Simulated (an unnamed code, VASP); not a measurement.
# Al2O3 in VASP and in the unnamed code

```
Al O
1.0
     2.37908    1.37356    4.32990
    -2.37908    1.37356    4.32990
     0.00000   -2.74712    4.32990
Al O
4 6
Direct
  0.35229 0.35229 0.35229
  0.14771 0.14771 0.14771
  0.64771 0.64771 0.64771
  0.85229 0.85229 0.85229
  0.55621 0.94379 0.25000
  0.25000 0.55621 0.94379
  0.94379 0.25000 0.55621
  0.44379 0.05621 0.75000
  0.75000 0.44379 0.05621
  0.05621 0.75000 0.44379
```

Alike in both runs: task single point; functional LDA; k mesh 6 × 6 × 6; occupations gaussian, width 0.1 eV; no spin polarisation.

|  | VASP | unnamed code |
| --- | --- | --- |
| version | VASP 6.6.1 | unnamed code |
| potentials or method | VASP PAW LDA potentials, release 64 (Al, O), cutoff 520 eV | scalar-relativistic, plane waves, PAW |
| valence electrons in the cell | 48 | 48 |

```csv
,VASP,unnamed code,unnamed code less VASP
gap on the k mesh at the Fermi level (eV),6.19,6.18,-0.005
least direct gap on the mesh (eV),6.19,6.18,-0.005
pressure (GPa),-4.2,-5.0,-0.81
"traceless stress, the component that is largest in VASP (GPa)",-0.45,-0.33,+0.122
rms of the force components (eV/Å),0.045,0.042,-0.0029
```

LDA's correlation is that of Perdew and Zunger in VASP and of Perdew and Wang (1992) in the unnamed code. Atom by atom the forces differ by 0.003 eV/Å (rms over components).

How long it took:

|  | VASP | unnamed code |
| --- | --- | --- |
| wall time | not given | 5.1 s |
| run on | 1 core | 8 threads |
| processor | Intel Xeon Platinum 8375C (Ice Lake) | Intel Xeon Platinum 8259CL (Skylake/Cascade Lake) |
| launch command | `mpirun -np 1 vasp_std > vasp.out` | `dft run input.yaml --threads 8 --pin off --max-ram 22528MiB --backend cpu --events-out ev --progress --plain --runs-dir out` |

Each time is that of a single run on a shared host, so it is rough. A run may also have computed things that aren't shown. The unnamed code was a development build.
